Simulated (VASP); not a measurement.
# GaSiN in VASP: relaxation of the atoms with PBE+D3(BJ)

Aim: the relaxation of the atoms of GaSiN with PBE+D3(BJ).

Everything below comes from runs of VASP 6.6.1. Logs are shortened: lines on timing, memory, paths and dates and some standing lists are left out, and cuts for length are marked.

**1. The cell of the first run**

The cell holds a slab with vacuum, 3 atoms: a = 3.207 Å, b = 3.207 Å, c = 15.500 Å, α = 90.00°, β = 90.00°, γ = 120.00°.

**2. Relaxation of the atoms, PBE+D3(BJ), collinear spin**

File INCAR:

```
PREC = Accurate
ENCUT = 520
EDIFF = 1E-7
ISMEAR = 0
SIGMA = 0.05
LREAL = F
LASPH = T
NELM = 200
ALGO = Normal
ISIF = 2
LWAVE = F
LCHARG = F
ISPIN = 2
MAGMOM = 0 0 2
LORBIT = 11
LDIPOL = T
IDIPOL = 3
DIPOL = 0.5 0.5 0.314
GGA = PE
IVDW = 12
IBRION = 2
NSW = 36
EDIFFG = -0.025
GGA_COMPAT = F
NELMIN = 4
NELMDL = -8
```

File KPOINTS:

```
Automatic mesh
0
Gamma
  9 9 1
```

File POSCAR:

```
GaSiN
1.0
    3.2065727982      0.0000000000      0.0000000000
   -1.6032863991      2.7769735023      0.0000000000
    0.0000000000      0.0000000000     15.5000000000
Ga N Si
1 1 1
Selective dynamics
Direct
    0.3333333333      0.6666666667      0.2580645161  F F F
    0.6666666667      0.3333333333      0.2580645161  F F F
    0.6666666667      1.3333333333      0.4270967742  F F T
```

Potentials or basis: VASP PAW PBE potentials, release 64 (Ga_d, N, Si).

Launch:

```console
> cat potpaw_PBE.64/Ga_d/POTCAR potpaw_PBE.64/N/POTCAR potpaw_PBE.64/Si/POTCAR > POTCAR
> mpirun -np 1 vasp_std > vasp.out
```

OUTCAR:

```text
PREC = Accurate
   ENCUT = 520
   EDIFF = 1E-7
   ISMEAR = 0
   LREAL = F
   LASPH = T
   NELM = 200
   ISIF = 2
   ISPIN = 2
   LORBIT = 11
   GGA = PE
   IVDW = 12
   IBRION = 2
   NSW = 36
   EDIFFG = -0.025
   NELMIN = 4
   NELMDL = -8
 IVDW          = 12

 ion  position               nearest neighbor table
   1  0.333  0.667  0.258-   2 1.85   2 1.85   2 1.85
   2  0.667  0.333  0.258-   1 1.85   1 1.85   1 1.85
   3  0.667  0.333  0.427-

  LATTYP: Found a hexagonal cell.
 ALAT       =     3.2065727982
 C/A-ratio  =     4.8338213337

  Lattice vectors:

 A1 = (   3.2065727982,   0.0000000000,   0.0000000000)
 A2 = (  -1.6032863991,   2.7769735023,   0.0000000000)
 A3 = (   0.0000000000,   0.0000000000,  15.5000000000)

Analysis of symmetry for initial positions (statically):
=====================================================================
 Subroutine PRICEL returns:
 Original cell was already a primitive cell.

 Routine SETGRP: Setting up the symmetry group for a
 hexagonal supercell.

 Subroutine GETGRP returns: Found  6 space group operations
 (whereof  6 operations were pure point group operations)
 out of a pool of 24 trial point group operations.

The static configuration has the point symmetry C_3v.

Analysis of symmetry for dynamics (positions and initial velocities):
=====================================================================
 Subroutine PRICEL returns:
 Original cell was already a primitive cell.

 Routine SETGRP: Setting up the symmetry group for a
 hexagonal supercell.

 Subroutine GETGRP returns: Found  6 space group operations
 (whereof  6 operations were pure point group operations)
 out of a pool of 24 trial point group operations.

The dynamic configuration has the point symmetry C_3v.

Analysis of constrained symmetry for selective dynamics:
=====================================================================
 Subroutine PRICEL returns:
 Original cell was already a primitive cell.

 Routine SETGRP: Setting up the symmetry group for a
 hexagonal supercell.

 Subroutine GETGRP returns: Found  6 space group operations
 (whereof  6 operations were pure point group operations)
 out of a pool of 24 trial point group operations.

The constrained configuration has the point symmetry C_3v.

Analysis of structural, dynamic, and magnetic symmetry:
=====================================================================
 Subroutine PRICEL returns:
 Original cell was already a primitive cell.

 Routine SETGRP: Setting up the symmetry group for a
 hexagonal supercell.

 Subroutine GETGRP returns: Found  6 space group operations
 (whereof  6 operations were pure point group operations)
 out of a pool of 24 trial point group operations.

The overall configuration has the point symmetry C_3v.

 Subroutine INISYM returns: Found  6 space group operations
 (whereof  6 operations are pure point group operations),
 and found     1 'primitive' translations

----------------------------------------------------------------------------------------

                                     Primitive cell

  volume of cell :     138.0208

  direct lattice vectors                    reciprocal lattice vectors
     3.206572798  0.000000000  0.000000000     0.311859441  0.180052132  0.000000000
    -1.603286399  2.776973502  0.000000000     0.000000000  0.360104264  0.000000000
     0.000000000  0.000000000 15.500000000     0.000000000  0.000000000  0.064516129

  length of vectors
     3.206572798  3.206572798 15.500000000     0.360104264  0.360104264  0.064516129

  position of ions in fractional coordinates (direct lattice)
     0.333333333  0.666666667  0.258064516
     0.666666667  0.333333333  0.258064516
     0.666666667  0.333333333  0.427096774

  ion indices of the primitive-cell ions
   primitive index   ion index
                 1           1
                 2           2
                 3           3

----------------------------------------------------------------------------------------

 KPOINTS: Automatic mesh

Automatic generation of k-mesh.
 Grid dimensions read from file:
[... 48 lines left out ...]
   LSORBIT =      F    spin-orbit coupling
   LASPH  =      T    aspherical Exc in radial PAW
   ENCUT  =  520.0 eV  38.22 Ry    6.18 a.u.   5.96  5.96 28.82*2*pi/ulx,y,z
   NELM   =    200;   NELMIN=  4; NELMDL= -8     # of ELM steps
   EDIFF  = 0.1E-06   stopping-criterion for ELM
   LREAL  =      F    real-space projection
   EDIFFG = -.3E-01   stopping-criterion for IOM
   NSW    =     36    number of steps for IOM
   IBRION =      2    ionic relax: 0-MD 1-quasi-New 2-CG
   NFREE  =      1    steps in history (QN), initial steepest desc. (CG)
   ISIF   =      2    stress and relaxation
   ISYM   =      2    0-nonsym 1-usesym 2-fastsym
   POTIM  = 0.5000    time-step for ionic-motion
   TEBEG  =    0.0;   TEEND  =   0.0 temperature during run
   PSTRESS=    0.0 pullay stress
   NELECT =      22.0000    total number of electrons
   NUPDOWN=      -1.0000    fix difference up-down
   EMIN   =  10.00;   EMAX   =-10.00  energy-range for DOS
   EFERMI =   0.00;   METHOD = LEGACY
   ISMEAR =     0;   SIGMA  =   0.05  broadening in eV -4-tet -1-fermi 0-gaus
   EFERMI_NEDOS =   21; number of points for ismear=-14 and -15
   IALGO  =     38    algorithm
   IMIX   =      4    mixing-type and parameters
     AMIX     =   0.40;   BMIX     =  1.00
     AMIX_MAG =   1.60;   BMIX_MAG =  1.00
  volume/ion in A,a.u.               =      46.01       310.47
  Fermi-wavevector in a.u.,A,eV,Ry     =   0.887635  1.677386 10.719964  0.787895
  Thomas-Fermi vector in A             =   2.008959
   LORBIT       =     11    0 simple, 1 ext, 2 COOP (PROOUT), +10 PAW based schemes
   GGA     = PE    functional components
   LHFCALC =     F    Hartree Fock is set to
   AEXX    =    0.0000 exact exchange contribution
   IVDW    =    12    specifies the selected vdW correction
   LEPSILON=     F    determine dielectric tensor
   LRPA    =     F    only Hartree local field effects (RPA)
 conjugate gradient relaxation of ions
 spin polarized calculation
 Gauss-broadening in eV      SIGMA  =   0.05
  energy-cutoff  :      520.00
  volume of cell :      138.02
 maximum number of plane-waves:      3768
 NGX is ok and might be reduce to    24
   NGX = 11   NGY = 11   NGZ = 57

 dipolmoment           0.000000      0.000000     -0.002865 electrons x Angstroem

--------------------------------------- Ionic step        1  -------------------------------------------

 number of electron      21.9999988 magnetization      -0.0166003

 number of electron      21.9999988 magnetization       0.0007203

 Free energy of the ion-electron system (eV)
  ---------------------------------------------------
  ext. energy  EPLUGINS =         0.00000000
  ---------------------------------------------------
  free energy    TOTEN  =       -15.08208905 eV

  energy without entropy =      -15.07992329  energy(sigma->0) =      -15.08100617

------------------------ aborting loop because EDIFF is reached ----------------------------------------

 Edisp (eV)   -0.58345

 E8    (eV) :    -0.2506
[... 108 lines left out ...]
  FREE ENERGIE OF THE ION-ELECTRON SYSTEM (eV)
  ---------------------------------------------------
  free  energy   TOTEN  =       -15.6819396092 eV

  energy  without entropy=      -15.6800350545  energy(sigma->0) =      -15.68098733

 E-fermi :   0.0261     XC(G=0):  -4.3128

 val. band max:       -0.0064288742   @ k =   0.2222   0.1111   0.0000
 cond. band min:       0.0955087247   @ k =   0.1111   0.1111   0.0000
 fundamental gap:      0.1019375989
 Fermi energy:         0.0260607574

 spin component 1

 k-point     1 :       0.0000    0.0000    0.0000
  band No.  band energies     occupation
      1     -18.6901      1.00000
      2     -16.2974      1.00000
      3     -16.2974      1.00000
      4     -15.9522      1.00000
      5     -15.9521      1.00000
      6     -15.5175      1.00000
[... 436 lines left out ...]
      3     -16.0830      1.00000
      4     -16.0127      1.00000
      5     -15.9730      1.00000
      6     -14.1909      1.00000
[... 8 lines left out ...]
     15       4.6539      0.00000
     16       5.7441      0.00000

[... ionic steps 4 to 9 ...]

--------------------------------------- Ionic step       10  -------------------------------------------

 number of electron      21.9999988 magnetization       0.0000000

 number of electron      21.9999988 magnetization      -0.0000000
[... 81 lines left out ...]
--------------------------------------- Ionic step       12  -------------------------------------------

 number of electron      21.9999988 magnetization       0.0000000

 dipolmoment           0.000000      0.000000      0.063899 electrons x Angstroem

 Free energy of the ion-electron system (eV)
  ---------------------------------------------------
  ext. energy  EPLUGINS =         0.00000000
  ---------------------------------------------------
  free energy    TOTEN  =       -15.23965633 eV

  energy without entropy =      -15.23703846  energy(sigma->0) =      -15.23834739

 E-fermi :  -0.0110     XC(G=0):  -4.2865

 val. band max:       -0.0452382625   @ k =   0.2222   0.1111   0.0000
 cond. band min:       0.1347334420   @ k =   0.1111   0.1111   0.0000
 fundamental gap:      0.1799717045
 Fermi energy:        -0.0110360861

 spin component 1

 k-point     1 :       0.0000    0.0000    0.0000
  band No.  band energies     occupation
      1     -18.8013      1.00000
      2     -16.3552      1.00000
      3     -16.3552      1.00000
      4     -16.0023      1.00000
      5     -16.0023      1.00000
      6     -15.5878      1.00000
[... 438 lines left out ...]
      5     -16.0287      1.00000
      6     -14.2812      1.00000
[... 8 lines left out ...]
     15       4.6644      0.00000
     16       5.7689      0.00000

------------------------ aborting loop because EDIFF is reached ----------------------------------------

 vacuum level on the upper side and lower side of the slab       (xc-potential included)         0.616        -0.770

 Edisp (eV)   -0.56668

 E8    (eV) :    -0.2442

  FORCE on cell =-STRESS in cart. coord.  units (eV):
  Direction    XX          YY          ZZ          XY          YZ          ZX
  --------------------------------------------------------------------------------------
  -------------------------------------------------------------------------------------
  Total       1.67511     1.67511    -0.02631     0.00000    -0.00000     0.00000
  in kB      19.44511    19.44511    -0.30544     0.00000    -0.00000     0.00000
  external pressure =       12.86 kB  Pullay stress =        0.00 kB
[... 18 lines left out ...]
  FREE ENERGIE OF THE ION-ELECTRON SYSTEM (eV)
  ---------------------------------------------------
  free  energy   TOTEN  =       -15.8063368791 eV

  energy  without entropy=      -15.8037190065  energy(sigma->0) =      -15.80502794

 reached required accuracy - stopping structural energy minimisation

 vacuum level on the upper side and lower side of the slab         3.944         2.516

 total charge

# of ion       s       p       d       tot
------------------------------------------
    1        0.819   0.943  10.182  11.945
    2        1.250   2.510   0.000   3.760
    3        0.923   0.592   0.000   1.514
--------------------------------------------------
tot          2.992   4.045  10.182  17.219

 magnetization (x)

# of ion       s       p       d       tot
------------------------------------------
    1        0.000   0.000  -0.000   0.000
    2       -0.000   0.000   0.000   0.000
    3        0.000   0.000   0.000   0.000
--------------------------------------------------
tot          0.000   0.000  -0.000   0.000
```

Run time: 16 min. Hardware: 1 thread of Intel Xeon 8259CL, shared host; peak memory 0.34 GiB.

Results:

| Item | Value |
| --- | --- |
| Free energy | -15.8063 eV |
| Energy gained by relaxing | 46.9 meV/atom |
| Ionic steps | 12 |
| Band gap on the k mesh | zero (filled and empty bands overlap) |
| Net moment | 0.00 μB per cell |
| Valence electrons inside the program's atomic spheres | Ga 11.95; N 3.76; Si 1.51 |
| Dispersion energy per atom | -0.189 eV |

Step by step:
```tsv
step	energy change (eV)	largest force on free atoms (eV/Å)	pressure (GPa)
1	0.0000	0.3241	-1.19
2	-0.0049	0.2966	-1.08
3	-0.0164	0.1989	-0.76
4	-0.0368	0.3255	-0.63
5	-0.1107	0.3464	0.42
6	0.1072	1.8406	3.69
7	-0.1317	0.3155	0.67
8	-0.0779	0.8891	2.92
9	-0.1405	0.0730	1.15
10	-0.1407	0.0355	1.35
11	-0.1405	0.0718	1.16
12	-0.1408	0.0005	1.29
```

Final structure:
```
Ga N Si
1.0
     3.20657    0.00000    0.00000
    -1.60329    2.77697    0.00000
     0.00000    0.00000   15.50000
Ga N Si
1 1 1
Direct
  0.33333 0.66667 0.25806
  0.66667 0.33333 0.25806
  0.66667 0.33333 0.39789
```

The gap in the log of VASP goes by the Fermi energy; the results here count the filled bands.